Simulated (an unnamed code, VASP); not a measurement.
**SiRu: VASP beside the unnamed code**

File POSCAR:

```
SiRu
1.0
    2.9161240700      0.0000000000      0.0000000000
    0.0000000000      2.9161240700      0.0000000000
    0.0000000000      0.0000000000      2.9161240700
Ru Si
1 1
Direct
    0.0000000000      0.0000000000      0.0000000000
    0.5000000000      0.5000000000      0.5000000000
```

INCAR.step1

```
SYSTEM = SiRu
PREC = Accurate ; ENCUT = 620
ISMEAR = -5 ; SIGMA = 0.1
LREAL = .FALSE. ; LASPH = .TRUE.
NELM = 200 ; LMAXMIX = 4
LDAU = .TRUE. ; LDAUTYPE = 2
LDAUL = 2 -1 ; LDAUU = 4 0
LDAUJ = 0 0 ; NBANDS = 17
GGA = PE ; ALGO = Normal
EDIFF = 1E-5 ; LWAVE = .TRUE.
LCHARG = .FALSE. ; GGA_COMPAT = .FALSE.
```

The input INCAR.step2:

```
SYSTEM = SiRu
PREC = Accurate ; ENCUT = 620
EDIFF = 1E-6 ; ISMEAR = -5
SIGMA = 0.1 ; LREAL = .FALSE.
LASPH = .TRUE. ; NELM = 200
ALGO = Normal ; ISIF = 2
LWAVE = .FALSE. ; LCHARG = .FALSE.
LMAXMIX = 4 ; LDAU = .TRUE.
LDAUTYPE = 2 ; LDAUL = 2 -1
LDAUU = 4 0 ; LDAUJ = 0 0
LDAUPRINT = 1 ; METAGGA = R2SCAN
LMIXTAU = .TRUE. ; IVDW = 12
VDW_S6 = 1.0 ; VDW_S8 = 0.78981345
VDW_A1 = 0.49484001 ; VDW_A2 = 5.73083694
NBANDS = 17 ; ISTART = 1
GGA_COMPAT = .FALSE.
```

The input KPOINTS:

```
regular mesh
0
G
  9 9 9
  0 0 0
```

input.yaml

```yaml
crystal:
  lattice:
    - [2.91612407, 0.0, 0.0]
    - [0.0, 2.91612407, 0.0]
    - [0.0, 0.0, 2.91612407]
  atoms:
    - { symbol: Ru, position: [0.0, 0.0, 0.0] }
    - { symbol: Si, position: [0.5, 0.5, 0.5] }
hamiltonian:
  xc: r2scan
  pseudopotentials: { kind: nc, source: spms }
  dispersion: d3bj
  hubbard:
    sites: [{ species: Ru, l: d, u_eff: 4.0 }]
    projectors: ortho-atomic
kpoints:
  mp_grid: { grid: [9, 9, 9] }
scf:
  occupations: { method: tetrahedron }
  n_extra_bands: 6
output:
  forces: true
  stress: true
  dos: { projected: true, de: 0.05, nscf_kmesh: { grid: [14, 14, 14] } }
```

Alike in both runs: functional r2SCAN; dispersion D3(BJ); k mesh 9 × 9 × 9; occupations tetrahedron; no spin polarisation; Hubbard terms Ru d U = 4.0 eV.

|  | VASP | unnamed code |
| --- | --- | --- |
| version | VASP 6.6.1 | unnamed code |
| potentials or method | VASP PAW PBE potentials, release 64 (Ru_sv, Si) | SPMS NC |
| plane-wave cutoff (eV) | 620 | 653 |
| valence electrons in the cell | 20 | 20 |
| task | single point | projected density of states |

VASP gave:

| Item | Value |
| --- | --- |
| gap on the k mesh at the Fermi level (eV) | none |
| pressure (GPa) | -5.6 |

**Question.** Which values does the unnamed code return?

**Answer.** gap on the k mesh at the Fermi level (eV): none; pressure (GPa): -7.1.

VASP's potentials were made for PBE, not for r2SCAN. The programs project onto different local orbitals, so the same U acts differently, and such runs can settle in different states. A gap of «none» marks a metal or a gap that the smearing closes.

Noted on the unnamed code's run: the meta-GGA runs on potentials made for a GGA.

How long it took:

- unnamed code: 4.4 s of wall time on 2 threads of an Arm Neoverse V1, started by `dft run input.yaml --threads 2 --pin off --max-ram 5120MiB --backend cpu --events-out ev --progress --plain --runs-dir out`.

Each run was timed once on a shared host, so it is rough. A run may also have computed things that aren't shown. The unnamed code was a development build.
